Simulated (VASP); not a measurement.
Ti, 2 atoms in the cell. Symmetry: P6_3/mmc, No. 194, hexagonal system. Conventional cell: a = 2.950 Å, b = 2.950 Å, c = 4.686 Å, α = 90.00°, β = 90.00°, γ = 120.00°. Within 3.8 Å of Ti (site symmetry -6m2) lie 12 Ti at 2.90 to 2.95 Å. 

* Program: VASP 6.6.1
* Task: electric field gradients
* Functional: PBEsol
* Potentials or basis: VASP PAW PBE potentials, release 64 (Ti_sv)
* Cutoff: 520 eV
* k mesh: 14 × 14 × 8
* Occupations: fermi-dirac, width 0.05 eV
* Spin: no spin polarisation
* Dipole correction: no
* Further INCAR settings: ALGO = Normal; EDIFF = 1e-08; NBANDS = 19

Potentials or basis: VASP PAW PBE potentials, release 64 (Ti_sv).

Command:

```sh
$ cat potpaw_PBE.64/Ti_sv/POTCAR > POTCAR
$ mpirun -np 1 vasp_std > vasp.out
```

Hardware: 1 thread of Intel(R) Xeon(R) Platinum 8488C (Sapphire Rapids), on a shared host.

Task: Estimate the wall time of this run.

Result: It took 40 s on 1 thread of Intel(R) Xeon(R) Platinum 8488C (Sapphire Rapids) (shared host), peak memory 0.19 GiB. Counts: scf iterations 17, k points 120.
